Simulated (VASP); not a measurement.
Ga10GeO18 (a cell with a defect), 29 atoms in the cell. The cell holds a defect, 29 atoms: a = 9.250 Å, b = 5.877 Å, c = 6.416 Å, α = 103.29°, β = 103.90°, γ = 90.00°. 

```yaml
Program: VASP 6.6.1
Task: single point
Functional: PBE
Potentials_or_basis: VASP PAW PBE potentials, release 64 (Ge_d, Ga_d, O)
Cutoff: 520 eV
k_mesh: 2 × 2 × 2, shifted
Occupations: fermi-dirac, width 0.01 eV
Spin: no spin polarisation
Dipole_correction: no
Charge: -2
Further_INCAR_settings: ALGO = Normal; EDIFF = 1e-06; NBANDS = 146; NELECT = 254.0
```

Potentials or basis: VASP PAW PBE potentials, release 64 (Ge_d, Ga_d, O).

Command:

```bash
$ cat potpaw_PBE.64/Ge_d/POTCAR potpaw_PBE.64/Ga_d/POTCAR potpaw_PBE.64/O/POTCAR > POTCAR
$ mpirun -np 1 vasp_std > vasp.out
```

Hardware: 1 thread of AMD EPYC 7R13 Processor (Zen 3) (shared host).

Q: Estimate the wall time of this run.

A: It took 5.6 min on 1 thread of AMD EPYC 7R13 Processor (Zen 3) (shared host), peak memory 0.42 GiB. Counts: scf iterations 19, k points 4.
